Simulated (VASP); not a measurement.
Write the native input for VASP 6.6.1 that does the following.

| Property | Result |
| --- | --- |
| Task | single point |
| Functional | PBEsol |
| Potentials or basis | VASP PAW PBE potentials, release 64 (W_sv, Si) |
| Cutoff | 520 eV |
| k mesh | 15 × 15 × 15 |
| Occupations | fermi-dirac, width 0.05 eV |
| Spin | no spin polarisation |
| Dipole correction | no |
| Further INCAR settings | ALGO = Normal; EDIFF = 1e-06; NBANDS = 18 |

The structure of Si2W (MoSi2 type) lies in POSCAR:

```
Si2W
1.0
   -1.3440263965      1.3440263965      3.4391481888
    1.3440263965     -1.3440263965      3.4391481888
    1.3440263965      1.3440263965     -3.4391481888
W Si
1 2
Direct
    0.0000000000      0.0000000000      0.0000000000
    0.3286739730      0.3286739730      0.0000000000
   -0.3286739730     -0.3286739730      0.0000000000
```

The input as run:

INCAR

```
PREC = Accurate
ENCUT = 520
EDIFF = 1E-6
ISMEAR = -1
SIGMA = 0.05
LREAL = F
LASPH = T
NELM = 100
ALGO = Normal
ISIF = 2
LWAVE = F
LCHARG = F
GGA = PS
NBANDS = 18
```

KPOINTS

```
Automatic mesh
0
Gamma
  15 15 15
```

Potentials or basis: VASP PAW PBE potentials, release 64 (W_sv, Si).

The run is started by

```bash
$ cat potpaw_PBE.64/W_sv/POTCAR potpaw_PBE.64/Si/POTCAR > POTCAR
$ mpirun -np 1 vasp_std > vasp.out
```

Results of the run:

* Pressure: 301.1 GPa
* Largest force: 0.031 eV/Å
* Band gap on the k mesh: zero (bands 11 and 12 overlap by 2.69 eV)

Caveat: the cell stands under pressure; the PAW data sets were made with another functional, which shifts forces and pressure a little; spin-orbit coupling is left out, which moves the levels of the heavy elements.

Wall time 91 s on 1 thread of AMD EPYC 9R45 96-Core Processor (Zen 5), with other jobs on the host, peak memory 0.24 GiB.
